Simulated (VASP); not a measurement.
# GaSb: single point with PBEsol

The system is GaSb.

```
CELL_PARAMETERS angstrom
0.00000 3.28479 3.05561
3.05561 0.00000 3.05561
3.05561 3.28479 0.00000
ATOMIC_POSITIONS crystal
Ga 0.00000 0.00000 0.00000
Sb 0.75000 0.75000 0.75000
```

This cell differs from its parent crystal: strain +0.0750 x Voigt [0, 1, 0, 0, 0, 0].

```yaml
Program: VASP 6.6.1
Task: single point
Functional: PBEsol
Potentials_or_basis: VASP PAW PBE potentials, release 64 (Ga_d, Sb)
Cutoff: 520 eV
k_mesh: 18 × 18 × 18
Occupations: gaussian, width 0.15 eV
Spin: no spin polarisation
Dipole_correction: no
Further_INCAR_settings: ALGO = Fast; EDIFF = 1e-06; NBANDS = 16
```

```json
{"Pressure": "-3.1 GPa", "Band gap on the k mesh": "zero (filled and empty bands touch)"}
```

Stress tensor (GPa, compression positive):
```
-1.95  0.00  0.00
 0.00 -5.34  0.00
 0.00  0.00 -1.95
```

Levels at points of the mesh, in eV from the Fermi level:
```
           k point  band 5  band 6  band 7  band 8  band 9  band 10  band 11  band 12  band 13  band 14
(0.00, 0.00, 0.00)  -14.98  -11.18   -0.67   -0.44    0.00     0.00     2.59     2.59     2.79     5.42
(0.50, 0.00, 0.00)  -14.97   -9.72   -6.21   -1.46   -0.92     0.01     3.47     3.75     6.25     8.51
(0.50, 0.50, 0.00)  -14.97   -8.92   -6.56   -2.65   -2.59     0.60     1.01     7.83     7.90     9.08
(0.50, 0.00, 0.50)  -14.98   -9.15   -6.86   -2.21   -2.21     1.11     1.42     8.00     8.00     9.05
```

Wall time 12 min on 1 thread of Oxide Virtual Turin-like Processor (shared host), peak memory 0.55 GiB.

Caveat: the cell differs from its parent crystal (strain +0.0750 x Voigt [0, 1, 0, 0, 0, 0]); the cell stands under tension; semilocal functionals underestimate gaps, and a narrow one can read as zero; the PAW data sets were made with another functional, which shifts forces and pressure a little; spin-orbit coupling is left out, which moves the levels of the heavy elements.
